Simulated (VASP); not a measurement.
# Ho4S (P4/mmm) in VASP: relaxation of cell and atoms with PBE

Aim: the relaxation of cell and atoms of Ho4S with PBE.

All numbers are computed with VASP 6.6.1; they aren't measurements. Logs are shortened: lines on timing, memory, paths and dates and some standing lists are left out, and cuts for length are marked.

### 1 The cell of the first run

The structure is tetragonal, space group P4/mmm (No. 123). Conventional cell: a = 5.373 Å, b = 5.373 Å, c = 4.366 Å, α = 90.00°, β = 90.00°, γ = 90.00°. Ho (site symmetry m2m) has 4 Ho at 2.47 to 2.91 Å and 2 S at 3.00 Å within 3.3 Å. Within 3.9 Å of S (site symmetry 4/mmm) lie 8 Ho at 3.00 Å.

The cell was generated, and may not be a known phase.

### 2 Relaxation of cell and atoms, PBE

File INCAR:

```
SYSTEM = Ho4S
ALGO = Normal ; EDIFF = 1E-7
EDIFFG = -0.08 ; ENCUT = 500
GGA = PE ; GGA_COMPAT = .FALSE.
IBRION = 2 ; ISIF = 3
ISMEAR = 0 ; LASPH = .TRUE.
LCHARG = .FALSE. ; LMAXMIX = 6
LREAL = .FALSE. ; LWAVE = .FALSE.
NELM = 200 ; NELMIN = 4
NSW = 36 ; PREC = Accurate
SIGMA = 0.2
```

File KPOINTS:

```
k-points
0
G
  3 3 4
  0 0 0
```

File POSCAR:

```
Ho4S
1.0
    5.3729021600      0.0000000000      0.0000000000
    0.0000000000      5.3729021600      0.0000000000
    0.0000000000      0.0000000000      4.3656377000
Ho S
4 1
Direct
    0.7295864700      0.7295864700      0.5000000000
    0.2704135300      0.2704135300      0.5000000000
    0.7295864700      0.2704135300      0.5000000000
    0.2704135300      0.7295864700      0.5000000000
    0.0000000000      0.0000000000      0.0000000000
```

Potentials or basis: VASP PAW PBE potentials, release 64 (Ho_3, S), 4f in core.

Command:

```console
$ cat potpaw_PBE.64/Ho_3/POTCAR potpaw_PBE.64/S/POTCAR > POTCAR
$ mpirun -np 1 vasp_std > vasp.out
```

OUTCAR:

```text
SYSTEM = Ho4S
   EDIFF = 1E-7
   EDIFFG = -0.08
   ENCUT = 500
   GGA = PE
   IBRION = 2
   ISIF = 3
   ISMEAR = 0
   LASPH = .TRUE.
   LREAL = .FALSE.
   NELM = 200
   NELMIN = 4
   NSW = 36
   PREC = Accurate

 ion  position               nearest neighbor table
   1  0.730  0.730  0.500-   3 2.47   4 2.47   4 2.91   3 2.91   5 3.00   5 3.00   2 3.49
   2  0.270  0.270  0.500-   3 2.47   4 2.47   4 2.91   3 2.91   5 3.00   5 3.00   1 3.49
   3  0.730  0.270  0.500-   1 2.47   2 2.47   2 2.91   1 2.91   5 3.00   5 3.00   4 3.49
   4  0.270  0.730  0.500-   1 2.47   2 2.47   2 2.91   1 2.91   5 3.00   5 3.00   3 3.49
   5  0.000  0.000  0.000-   1 3.00   2 3.00   3 3.00   4 3.00   1 3.00   2 3.00   3 3.00   4 3.00

  LATTYP: Found a simple tetragonal cell.
 ALAT       =     5.3729021600
 C/A-ratio  =     0.8125287917

  Lattice vectors:

 A1 = (   5.3729021600,   0.0000000000,   0.0000000000)
 A2 = (   0.0000000000,   5.3729021600,   0.0000000000)
 A3 = (   0.0000000000,   0.0000000000,   4.3656377000)

Analysis of symmetry for initial positions (statically):
=====================================================================
 Subroutine PRICEL returns:
 Original cell was already a primitive cell.

 Routine SETGRP: Setting up the symmetry group for a
 simple tetragonal supercell.

 Subroutine GETGRP returns: Found 16 space group operations
 (whereof 16 operations were pure point group operations)
 out of a pool of 16 trial point group operations.

The static configuration has the point symmetry D_4h.

Analysis of symmetry for dynamics (positions and initial velocities):
=====================================================================
 Subroutine PRICEL returns:
 Original cell was already a primitive cell.

 Routine SETGRP: Setting up the symmetry group for a
 simple tetragonal supercell.

 Subroutine GETGRP returns: Found 16 space group operations
 (whereof 16 operations were pure point group operations)
 out of a pool of 16 trial point group operations.

The dynamic configuration has the point symmetry D_4h.

 Subroutine INISYM returns: Found 16 space group operations
 (whereof 16 operations are pure point group operations),
 and found     1 'primitive' translations

----------------------------------------------------------------------------------------

                                     Primitive cell

  volume of cell :     126.0276

  direct lattice vectors                    reciprocal lattice vectors
     5.372902160  0.000000000  0.000000000     0.186119153  0.000000000  0.000000000
     0.000000000  5.372902160  0.000000000     0.000000000  0.186119153  0.000000000
     0.000000000  0.000000000  4.365637700     0.000000000  0.000000000  0.229061610

  length of vectors
     5.372902160  5.372902160  4.365637700     0.186119153  0.186119153  0.229061610

  position of ions in fractional coordinates (direct lattice)
     0.729586470  0.729586470  0.500000000
     0.270413530  0.270413530  0.500000000
     0.729586470  0.270413530  0.500000000
     0.270413530  0.729586470  0.500000000
     0.000000000  0.000000000  0.000000000

  ion indices of the primitive-cell ions
   primitive index   ion index
                 1           1
                 2           2
                 3           3
                 4           4
                 5           5

----------------------------------------------------------------------------------------

 KPOINTS: k-points

Automatic generation of k-mesh.
 Grid dimensions read from file:
 generate k-points for:    3    3    4

 Generating k-lattice:

  Cartesian coordinates                     Fractional coordinates (reciprocal lattice)
     0.062039718  0.000000000  0.000000000     0.333333333  0.000000000  0.000000000
     0.000000000  0.062039718  0.000000000     0.000000000  0.333333333  0.000000000
     0.000000000  0.000000000  0.057265402     0.000000000  0.000000000  0.250000000

  Length of vectors
     0.062039718  0.062039718  0.057265402

  Shift w.r.t. Gamma in fractional coordinates (k-lattice)
     0.000000000  0.000000000  0.000000000

 Subroutine IBZKPT returns following result:
 ===========================================

 Found      9 irreducible k-points:

 Following reciprocal coordinates:
            Coordinates               Weight
  0.000000  0.000000  0.000000      1.000000
  0.333333  0.000000  0.000000      4.000000
  0.333333  0.333333  0.000000      4.000000
  0.000000  0.000000  0.250000      2.000000
  0.333333  0.000000  0.250000      8.000000
  0.333333  0.333333  0.250000      8.000000
  0.000000  0.000000  0.500000      1.000000
  0.333333  0.000000  0.500000      4.000000
  0.333333  0.333333  0.500000      4.000000
   k-points           NKPTS =      9   k-points in BZ     NKDIM =      9   number of bands    NBANDS=     25
   number of dos      NEDOS =    301   number of ions     NIONS =      5
   total plane-waves  NPLWV =  51200
   dimension x,y,z NGX =    40 NGY =   40 NGZ =   32
   dimension x,y,z NGXF=    80 NGYF=   80 NGZF=   64
   ions per type =               4   1
   NGX,Y,Z   is equivalent  to a cutoff of  12.38, 12.38, 12.19 a.u.
   NGXF,Y,Z  is equivalent  to a cutoff of  24.75, 24.75, 24.37 a.u.
 SYSTEM =  Ho4S
   PREC   = accura    normal or accurate (medium, high low for compatibility)
   ISTART =      0    job   : 0-new  1-cont  2-samecut
   ICHARG =      2    charge: 1-file 2-atom 10-const
   ISPIN  =      1    spin polarized calculation?
   LNONCOLLINEAR =      F non collinear calculations
   LSORBIT =      F    spin-orbit coupling
   LASPH  =      T    aspherical Exc in radial PAW
   ENCUT  =  500.0 eV  36.75 Ry    6.06 a.u.   9.80  9.80  7.96*2*pi/ulx,y,z
   NELM   =    200;   NELMIN=  4; NELMDL= -5     # of ELM steps
   EDIFF  = 0.1E-06   stopping-criterion for ELM
   LREAL  =      F    real-space projection
   EDIFFG = -.8E-01   stopping-criterion for IOM
   NSW    =     36    number of steps for IOM
   IBRION =      2    ionic relax: 0-MD 1-quasi-New 2-CG
   NFREE  =      1    steps in history (QN), initial steepest desc. (CG)
   ISIF   =      3    stress and relaxation
   ISYM   =      2    0-nonsym 1-usesym 2-fastsym
   POTIM  = 0.5000    time-step for ionic-motion
   TEBEG  =    0.0;   TEEND  =   0.0 temperature during run
   PSTRESS=    0.0 pullay stress
   NELECT =      42.0000    total number of electrons
   NUPDOWN=      -1.0000    fix difference up-down
   EMIN   =  10.00;   EMAX   =-10.00  energy-range for DOS
   EFERMI =   0.00;   METHOD = LEGACY
   ISMEAR =     0;   SIGMA  =   0.20  broadening in eV -4-tet -1-fermi 0-gaus
   EFERMI_NEDOS =   21; number of points for ismear=-14 and -15
   IALGO  =     38    algorithm
   IMIX   =      4    mixing-type and parameters
     AMIX     =   0.40;   BMIX     =  1.00
     AMIX_MAG =   1.60;   BMIX_MAG =  1.00
  volume/ion in A,a.u.               =      25.21       170.10
  Fermi-wavevector in a.u.,A,eV,Ry     =   1.135018  2.144873 17.527921  1.288266
  Thomas-Fermi vector in A             =   2.271722
   LORBIT       =      0    0 simple, 1 ext, 2 COOP (PROOUT), +10 PAW based schemes
   GGA     = PE    functional components
   LHFCALC =     F    Hartree Fock is set to
   AEXX    =    0.0000 exact exchange contribution
   IVDW    =     0    specifies the selected vdW correction
   LEPSILON=     F    determine dielectric tensor
   LRPA    =     F    only Hartree local field effects (RPA)
 conjugate gradient relaxation of ions
 non-spin polarized calculation
 Gauss-broadening in eV      SIGMA  =   0.20
  energy-cutoff  :      500.00
  volume of cell :      126.03
 maximum number of plane-waves:      3224
 NGX is ok and might be reduce to    40
   NGX = 19   NGY = 19   NGZ = 15

--------------------------------------- Ionic step        1  -------------------------------------------

 number of electron      42.0000005 magnetization

 Free energy of the ion-electron system (eV)
  ---------------------------------------------------
  ext. energy  EPLUGINS =         0.00000000
  ---------------------------------------------------
  free energy    TOTEN  =       -16.51648123 eV

  energy without entropy =      -16.34166102  energy(sigma->0) =      -16.42907113

------------------------ aborting loop because EDIFF is reached ----------------------------------------

  FORCE on cell =-STRESS in cart. coord.  units (eV):
  Direction    XX          YY          ZZ          XY          YZ          ZX
  --------------------------------------------------------------------------------------
  -------------------------------------------------------------------------------------
  Total       25.2167652     25.2167652     -8.9399276      0.0000000     -0.0000000      0.0000000
  in kB      320.5785063    320.5785063   -113.6525095      0.0000000     -0.0000000      0.0000000
  external PRESSURE =     175.8348344 kB  Pullay stress =       0.0000000 kB
[... 98 lines left out ...]
  FREE ENERGIE OF THE ION-ELECTRON SYSTEM (eV)
  ---------------------------------------------------
  free  energy   TOTEN  =       -22.1817548175 eV

  energy  without entropy=      -22.0409447600  energy(sigma->0) =      -22.11134979

 E-fermi :   4.2219     XC(G=0): -10.2563

 val. band max:        4.1199480407   @ k =   0.3333   0.3333   0.0000
 cond. band min:       4.2354042911   @ k =   0.0000   0.0000   0.0000
 fundamental gap:      0.1154562504
 Fermi energy:         4.2218988740

 k-point     1 :       0.0000    0.0000    0.0000
  band No.  band energies     occupation
      1     -20.5990      2.00000
      2     -20.2935      2.00000
      3     -20.2688      2.00000
      4     -20.2688      2.00000
      5     -19.5047      2.00000
      6     -19.5047      2.00000
[... 241 lines left out ...]
     24       5.2832      0.00000
     25       5.3200      0.00000

[... ionic steps 4 to 9 ...]

--------------------------------------- Ionic step       10  -------------------------------------------

 number of electron      41.9999994 magnetization

------------------------ aborting loop because EDIFF is reached ----------------------------------------

  FORCE on cell =-STRESS in cart. coord.  units (eV):
  Direction    XX          YY          ZZ          XY          YZ          ZX
  --------------------------------------------------------------------------------------
  -------------------------------------------------------------------------------------
  Total       -0.2256571     -0.2256571      0.3036343      0.0000000     -0.0000000      0.0000000
  in kB       -2.5263300     -2.5263300      3.3993187      0.0000000     -0.0000000      0.0000000
  external PRESSURE =      -0.5511138 kB  Pullay stress =       0.0000000 kB
[... 63 lines left out ...]
  energy  without entropy=      -23.0958170436  energy(sigma->0) =      -23.16638657

--------------------------------------- Ionic step       12  -------------------------------------------

 number of electron      41.9999992 magnetization

 Free energy of the ion-electron system (eV)
  ---------------------------------------------------
  ext. energy  EPLUGINS =         0.00000000
  ---------------------------------------------------
  free energy    TOTEN  =       -23.24078397 eV

  energy without entropy =      -23.09819878  energy(sigma->0) =      -23.16949138

 E-fermi :   3.6098     XC(G=0):  -9.8147

 val. band max:        3.6072036606   @ k =   0.0000   0.0000   0.0000
 cond. band min:       3.6135837367   @ k =   0.3333   0.0000   0.2500
 fundamental gap:      0.0063800761
 Fermi energy:         3.6097872217

 k-point     1 :       0.0000    0.0000    0.0000
  band No.  band energies     occupation
      1     -21.2166      2.00000
      2     -21.0395      2.00000
      3     -21.0143      2.00000
      4     -21.0143      2.00000
      5     -20.5415      2.00000
      6     -20.4760      2.00000
[... 273 lines left out ...]
  FREE ENERGIE OF THE ION-ELECTRON SYSTEM (eV)
  ---------------------------------------------------
  free  energy   TOTEN  =       -23.2407839686 eV

  energy  without entropy=      -23.0981987848  energy(sigma->0) =      -23.16949138

 reached required accuracy - stopping structural energy minimisation
```

Run time: 4.3 min. Hardware: 1 thread of Intel Xeon 6975P-C (Granite Rapids), shared host; peak memory 0.24 GiB.

Results:

```yaml
Free_energy: -23.2408 eV
Relaxed_volume: 28.58 Å³/atom
Relaxed_cell: a = 6.557 Å, b = 6.557 Å, c = 3.324 Å, α = 90.00°, β = 90.00°, γ = 90.00°
Space_group_after_relaxing_to_0.1_Å: P4/mmm (No. 123)
Energy_gained_by_relaxing: 1344.9 meV/atom
Ionic_steps: 12
Pressure_after_relaxing: 0.0 GPa
Largest_force_after_relaxing: 0.069 eV/Å
Band_gap_on_the_k_mesh: zero (bands 21 and 22 overlap by 0.94 eV)
```

Forces in eV/Å, atoms in the order of the input:
```
Ho  -0.049 -0.049  0.000
Ho   0.049  0.049  0.000
Ho  -0.049  0.049  0.000
Ho   0.049 -0.049  0.000
S    0.000  0.000  0.000
```

Stress tensor (GPa, compression positive):
```
-0.10  0.00  0.00
 0.00 -0.10  0.00
 0.00  0.00  0.06
```

Step by step:
```tsv
step	energy change (eV)	largest force (eV/Å)	pressure (GPa)	volume (Å³)
1	0.0000	4.3481	17.58	126.03
2	-5.6204	0.1660	-5.37	178.01
3	-5.6653	0.0516	-3.98	169.04
4	-6.4279	0.2976	-1.72	152.30
5	-6.6084	0.5214	0.26	144.17
6	-6.2838	1.0846	7.14	128.01
7	-6.6288	0.6020	1.07	141.46
8	-6.6303	0.6270	1.35	140.62
9	-6.7198	0.1653	0.06	142.89
10	-6.7205	0.1224	-0.06	143.11
11	-6.7205	0.1315	-0.03	143.06
12	-6.7243	0.0687	-0.05	142.89
```

Final structure:
```
CELL_PARAMETERS angstrom
6.55660 0.00000 0.00000
0.00000 6.55660 0.00000
0.00000 0.00000 3.32383
ATOMIC_POSITIONS crystal
Ho 0.75127 0.75127 0.50000
Ho 0.24873 0.24873 0.50000
Ho 0.75127 0.24873 0.50000
Ho 0.24873 0.75127 0.50000
S 0.00000 0.00000 0.00000
```

Caveat: the k points lie up to 0.47 Å⁻¹ apart in the final cell, too coarse for converged energies and pressures of a metal; the highest band is partly filled, so the run has too few bands; a cell axis changed by over 15 % at a fixed basis, so the end point is rough; spin-orbit coupling is left out, which moves the levels of the heavy elements; the 4f electrons are frozen in the core, so they carry no moment and show no levels; the run has no spin polarisation; the relaxation stopped at a loose force limit of 0.08 eV/Å, so its end isn't a converged minimum. Spin polarisation is off, so any magnetic state and its effect on volume and gap are missing.
